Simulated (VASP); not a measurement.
LuPd, 2 atoms in the cell. Symmetry: Pm-3m, No. 221, cubic system. Conventional cell: a = 3.415 Å, b = 3.415 Å, c = 3.415 Å, α = 90.00°, β = 90.00°, γ = 90.00°. Lu (site symmetry m-3m) has 8 Pd at 2.96 Å and 6 Lu at 3.42 Å within 3.9 Å. Within 3.9 Å of Pd (site symmetry m-3m) lie 8 Lu at 2.96 Å and 6 Pd at 3.42 Å. 

* Program: VASP 6.6.1
* Task: relaxation of cell and atoms
* Functional: PBEsol
* Potentials or basis: VASP PAW PBE potentials, release 64 (Lu, Pd)
* Cutoff: 600 eV
* k mesh: 10 × 10 × 10
* Occupations: fermi-dirac, width 0.05 eV
* Spin: no spin polarisation
* Dipole correction: no
* Further INCAR settings: ALGO = Normal; EDIFF = 1e-07; IBRION = 2; EDIFFG = -0.002; NSW = 100; ISIF = 3

Potentials or basis: VASP PAW PBE potentials, release 64 (Lu, Pd).

The run is started by

```console
$ cat potpaw_PBE.64/Lu/POTCAR potpaw_PBE.64/Pd/POTCAR > POTCAR
$ mpirun -np 1 vasp_std > vasp.out
```

Hardware: 1 thread of Intel(R) Xeon(R) Processor (Emerald Rapids), on a shared host.

Question: Estimate the wall time of this run.

Answer: Run time: 3 min on 1 thread of Intel(R) Xeon(R) Processor (Emerald Rapids) (shared host), peak memory 0.22 GiB. Counts: scf iterations 45, k points 56, ion steps 4.
